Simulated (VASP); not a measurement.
# GaAs (F-43m) in VASP: vibrations by perturbation theory with PBE

Aim: the vibrations by perturbation theory of GaAs with PBE.

Program: VASP 6.6.1. These are calculated values, not measurements. Logs are shortened: lines on timing, memory, paths and dates and some standing lists are left out, and cuts for length are marked.

### Step 1. The cell of the first run

The structure is cubic, space group F-43m (No. 216). Conventional cell: a = 5.750 Å, b = 5.750 Å, c = 5.750 Å, α = 90.00°, β = 90.00°, γ = 90.00°. Within 3.3 Å of Ga (site symmetry -43m) lie 4 As at 2.49 Å. As (site symmetry -43m) has 4 Ga at 2.49 Å within 3.3 Å.

### Step 2. Vibrations by perturbation theory, PBE

The input, INCAR:

```
SYSTEM = GaAs
PREC = Accurate
ENCUT = 500
EDIFF = 1E-8
ISMEAR = -1
SIGMA = 0.1
LREAL = .FALSE.
LASPH = .TRUE.
NELM = 120
ALGO = Normal
ISIF = 2
LWAVE = .FALSE.
LCHARG = .FALSE.
GGA = PE
NBANDS = 16
IBRION = 8
NSW = 1
GGA_COMPAT = .FALSE.
```

The input, KPOINTS:

```
Automatic mesh
0
G
  4 4 4
  0 0 0
```

The input, POSCAR:

```
GaAs
1.0
    0.0000000000      2.8750000000      2.8750000000
    2.8750000000      0.0000000000      2.8750000000
    2.8750000000      2.8750000000      0.0000000000
Ga As
1 1
Direct
    0.0000000000      0.0000000000      0.0000000000
    0.2500000000      0.2500000000      0.2500000000
```

Potentials or basis: VASP PAW PBE potentials, release 64 (Ga_d, As).

Launch:

```sh
$ cat potpaw_PBE.64/Ga_d/POTCAR potpaw_PBE.64/As/POTCAR > POTCAR
$ mpirun -np 1 vasp_std > vasp.out
```

OUTCAR:

```text
SYSTEM = GaAs
   PREC = Accurate
   ENCUT = 500
   EDIFF = 1E-8
   ISMEAR = -1
   LREAL = .FALSE.
   LASPH = .TRUE.
   NELM = 120
   ISIF = 2
   GGA = PE
   IBRION = 8
   NSW = 1

 ion  position               nearest neighbor table
   1  0.000  0.000  0.000-   2 2.49   2 2.49   2 2.49   2 2.49
   2  0.250  0.250  0.250-   1 2.49   1 2.49   1 2.49   1 2.49

  LATTYP: Found a face centered cubic cell.
 ALAT       =     5.7500000000

  Lattice vectors:

 A1 = (   0.0000000000,   2.8750000000,   2.8750000000)
 A2 = (   2.8750000000,   0.0000000000,   2.8750000000)
 A3 = (   2.8750000000,   2.8750000000,   0.0000000000)

Analysis of symmetry for initial positions (statically):
=====================================================================
 Subroutine PRICEL returns:
 Original cell was already a primitive cell.

 Routine SETGRP: Setting up the symmetry group for a
 face centered cubic supercell.

 Subroutine GETGRP returns: Found 24 space group operations
 (whereof 24 operations were pure point group operations)
 out of a pool of 48 trial point group operations.

The static configuration has the point symmetry T_d .

Analysis of symmetry for dynamics (positions and initial velocities):
=====================================================================
 Subroutine PRICEL returns:
 Original cell was already a primitive cell.

 Routine SETGRP: Setting up the symmetry group for a
 face centered cubic supercell.

 Subroutine GETGRP returns: Found 24 space group operations
 (whereof 24 operations were pure point group operations)
 out of a pool of 48 trial point group operations.

The dynamic configuration has the point symmetry T_d .

 Subroutine INISYM returns: Found 24 space group operations
 (whereof 24 operations are pure point group operations),
 and found     1 'primitive' translations

----------------------------------------------------------------------------------------

                                     Primitive cell

  volume of cell :      47.5273

  direct lattice vectors                    reciprocal lattice vectors
     0.000000000  2.875000000  2.875000000    -0.173913043  0.173913043  0.173913043
     2.875000000  0.000000000  2.875000000     0.173913043 -0.173913043  0.173913043
     2.875000000  2.875000000  0.000000000     0.173913043  0.173913043 -0.173913043

  length of vectors
     4.065863992  4.065863992  4.065863992     0.301226227  0.301226227  0.301226227

  position of ions in fractional coordinates (direct lattice)
     0.000000000  0.000000000  0.000000000
     0.250000000  0.250000000  0.250000000

  ion indices of the primitive-cell ions
   primitive index   ion index
                 1           1
                 2           2

----------------------------------------------------------------------------------------

 KPOINTS: Automatic mesh

Automatic generation of k-mesh.
 Grid dimensions read from file:
 generate k-points for:    4    4    4

 Generating k-lattice:

  Cartesian coordinates                     Fractional coordinates (reciprocal lattice)
    -0.043478261  0.043478261  0.043478261     0.250000000  0.000000000  0.000000000
     0.043478261 -0.043478261  0.043478261     0.000000000  0.250000000  0.000000000
     0.043478261  0.043478261 -0.043478261     0.000000000  0.000000000  0.250000000

  Length of vectors
     0.075306557  0.075306557  0.075306557

[... 56 lines left out ...]
     AMIX_MAG =   1.60;   BMIX_MAG =  1.00
  volume/ion in A,a.u.               =      23.76       160.37
  Fermi-wavevector in a.u.,A,eV,Ry     =   1.184453  2.238292 19.088005  1.402929
  Thomas-Fermi vector in A             =   2.320667
   LORBIT       =      0    0 simple, 1 ext, 2 COOP (PROOUT), +10 PAW based schemes
   GGA     = PE    functional components
   LHFCALC =     F    Hartree Fock is set to
   AEXX    =    0.0000 exact exchange contribution
   IVDW    =     0    specifies the selected vdW correction
   LEPSILON=     F    determine dielectric tensor
   LRPA    =     F    only Hartree local field effects (RPA)
 non-spin polarized calculation
  energy-cutoff  :      500.00
  volume of cell :       47.53
 maximum number of plane-waves:      1243
 NGX is ok and might be reduce to    30

--------------------------------------- Ionic step        1  -------------------------------------------

 number of electron      17.9999988 magnetization

 Free energy of the ion-electron system (eV)
  ---------------------------------------------------
  ext. energy  EPLUGINS =         0.00000000
  ---------------------------------------------------
  free energy    TOTEN  =        -8.10497719 eV

  energy without entropy =       -8.09812910  energy(sigma->0) =       -8.10155314

 E-fermi :   3.6672     XC(G=0):  -9.3354

 val. band max:        3.6503081296   @ k =   0.0000   0.0000   0.0000
 cond. band min:       4.3601183654   @ k =   0.5000   0.0000   0.0000
 fundamental gap:      0.7098102358
 Fermi energy:         3.6672049934

 k-point     1 :       0.0000    0.0000    0.0000
  band No.  band energies     occupation
      1     -11.2539      2.00000
      2     -11.2539      2.00000
      3     -11.2539      2.00000
      4     -11.1876      2.00000
      5     -11.1876      2.00000
      6      -8.8596      2.00000
[... 131 lines left out ...]
      5     -11.1839      2.00000
      6      -6.5130      2.00000
[... 8 lines left out ...]
     15      15.3538      0.00000
     16      16.4941      0.00000

------------------------ aborting loop because EDIFF is reached ----------------------------------------

  FORCE on cell =-STRESS in cart. coord.  units (eV):
  Direction    XX          YY          ZZ          XY          YZ          ZX
  --------------------------------------------------------------------------------------
  -------------------------------------------------------------------------------------
  Total        0.1780349      0.1780349      0.1780349      0.0000000      0.0000000      0.0000000
  in kB        6.0016700      6.0016700      6.0016700      0.0000000      0.0000000      0.0000000
  external PRESSURE =       6.0016700 kB  Pullay stress =       0.0000000 kB

 VOLUME and BASIS-vectors are now :
 -----------------------------------------------------------------------------
  energy-cutoff  :      500.00
  volume of cell :       47.53
      direct lattice vectors                 reciprocal lattice vectors
     0.000000000  2.875000000  2.875000000    -0.173913043  0.173913043  0.173913043
     2.875000000  0.000000000  2.875000000     0.173913043 -0.173913043  0.173913043
     2.875000000  2.875000000  0.000000000     0.173913043  0.173913043 -0.173913043

 POSITION                                       TOTAL-FORCE (eV/Angst)
 -----------------------------------------------------------------------------------
      0.00000      0.00000      0.00000         0.000000     -0.000000     -0.000000
      1.43750      1.43750      1.43750        -0.000000      0.000000      0.000000
 -----------------------------------------------------------------------------------
    total drift:                                0.000000      0.000000      0.000000

  FREE ENERGIE OF THE ION-ELECTRON SYSTEM (eV)
  ---------------------------------------------------
  free  energy   TOTEN  =        -8.1049771883 eV

  energy  without entropy=       -8.0981291012  energy(sigma->0) =       -8.10155314

[... ionic steps 2 to 3 ...]

--------------------------------------- Ionic step        4  -------------------------------------------

------------------------ aborting loop because EDIFF is reached ----------------------------------------

[... ionic steps 5 to 6 ...]

--------------------------------------- Ionic step        7  -------------------------------------------

 Free energy of the ion-electron system (eV)
  ---------------------------------------------------
  ---------------------------------------------------
  free energy    TOTEN  =        -0.04416571 eV

  energy without entropy =       -0.04416571

------------------------ aborting loop because EDIFF is reached ----------------------------------------

 INTERNAL STRAIN TENSOR  FOR ION    2  DIRECTION 1   (eV/Angst):
 -----------------------------------------------------------------------------
     0.00768  0.00000  0.00000
     0.00000 -0.00161 -6.02938
     0.00000 -6.02938 -0.00161

 INTERNAL STRAIN TENSOR FOR ION    2 for displacements in x,y,z  (eV/Angst):
          X           Y           Z          XY          YZ          ZX
  --------------------------------------------------------------------------------
  x     0.00000     0.00000     0.00000     0.00000    -6.02938    -0.00000
  y     0.00000     0.00000     0.00000     0.00000     0.00000    -6.02938
  z     0.00000     0.00000     0.00000    -6.02938    -0.00000     0.00000

 SECOND DERIVATIVES (NOT SYMMETRIZED)
 ------------------------------------
               1X          1Y          1Z          2X          2Y          2Z
  1X    -7.800637    0.000000    0.000000    7.800637    0.000000    0.000000
  1Y     0.000000   -7.800637    0.000000    0.000000    7.800637    0.000000
  1Z     0.000000    0.000000   -7.800637    0.000000    0.000000    7.800637
  2X     7.846333    0.000000    0.000000   -7.846333    0.000000    0.000000
  2Y     0.000000    7.846333    0.000000    0.000000   -7.846333    0.000000
  2Z     0.000000    0.000000    7.846333    0.000000    0.000000   -7.846333

 Eigenvectors and eigenvalues of the dynamical matrix
 ----------------------------------------------------

   1 f  =    7.275913 THz    45.715911 2PiTHz  242.698341 cm-1    30.090746 meV
             X         Y         Z           dx          dy          dz
      0.000000  0.000000  0.000000     0.661276   -0.281472   -0.000000
      1.437500  1.437500  1.437500    -0.639786    0.272325   -0.000000
[... 21 lines left out ...]
   6 f/i=    0.010619 THz     0.066719 2PiTHz    0.354199 cm-1     0.043915 meV
             X         Y         Z           dx          dy          dz
      0.000000  0.000000  0.000000    -0.004081    0.213113    0.661856
      1.437500  1.437500  1.437500    -0.004218    0.220271    0.684088

--------------------------------------------------------------------------------------------------------

 ELASTIC MODULI CONTR FROM IONIC RELAXATION (kBar)
 Direction    XX          YY          ZZ          XY          YZ          ZX
 --------------------------------------------------------------------------------
 XX          -0.0000      0.0000      0.0000     -0.0000      0.0000      0.0000
 YY           0.0000     -0.0000     -0.0000     -0.0000     -0.0000      0.0000
 ZZ           0.0000     -0.0000     -0.0000      0.0000     -0.0000      0.0000
 XY          -0.0000     -0.0000      0.0000   -154.3951     -0.0000      0.0000
 YZ           0.0000     -0.0000     -0.0000     -0.0000   -154.3951      0.0000
 ZX           0.0000      0.0000      0.0000      0.0000     -0.0000   -154.3951
 --------------------------------------------------------------------------------
```

Wall time 2.3 min (1 thread of Intel Xeon 8481C, shared host); peak memory 0.2 GiB.

Results:

```yaml
Highest_phonon_frequency_at_Γ_LO-TO_splitting_left_out: 243 cm⁻¹
```

Phonon frequencies in cm⁻¹ (negative: imaginary):
| q point | frequencies |
| --- | --- |
| (0.000, 0.000, 0.000) | 0 0 0 243 243 243 |

Caveat: the k points lie up to 0.47 Å⁻¹ apart.
